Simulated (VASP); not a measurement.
Set up this calculation in VASP 6.6.1, as the native input.

```
Task                   : single point
Functional             : PBE
Potentials or basis    : VASP PAW PBE potentials, release 64 (Fe, O)
Cutoff                 : 520 eV
k mesh                 : 46 × 46 × 46
Occupations            : fermi-dirac, width 0.0612256 eV
Spin                   : no spin polarisation
Dipole correction      : no
Further INCAR settings : ALGO = Normal; EDIFF = 1e-07; NBANDS = 14
```

The structure of FeO (rock salt type) lies in POSCAR:

```
FeO
1.0
    0.0000000000      2.0185887625      2.0185887625
    2.0185887625      0.0000000000      2.0185887625
    2.0185887625      2.0185887625      0.0000000000
Fe O
1 1
Direct
    0.0000000000      0.0000000000      0.0000000000
    0.5000000000      0.5000000000      0.5000000000
```

These files were run (other wordings do the same):

INCAR

```
PREC = Accurate
ENCUT = 520
EDIFF = 1E-7
ISMEAR = -1
SIGMA = 0.06122561905347299
LREAL = F
LASPH = T
NELM = 100
ALGO = Normal
ISIF = 2
LWAVE = F
LCHARG = F
GGA = PE
NBANDS = 14
```

KPOINTS

```
Automatic mesh
0
Gamma
  46 46 46
```

Potentials or basis: VASP PAW PBE potentials, release 64 (Fe, O).

Command:

```sh
$ cat potpaw_PBE.64/Fe/POTCAR potpaw_PBE.64/O/POTCAR > POTCAR
$ mpirun -np 1 vasp_std > vasp.out
```

It gave:

```yaml
Pressure: 12.3 GPa
Band_gap_on_the_k_mesh: zero (band 7 reaches 7.99 eV, above the bottom of band 8 at 6.81 eV)
```

Caveat: the run has no spin polarisation; semilocal functionals often make such compounds metallic where correlation or magnetic order opens a gap, which also shifts bond lengths.

Wall time 9.3 min on 1 thread of Oxide Virtual Turin-like Processor, on a shared host, peak memory 0.63 GiB.
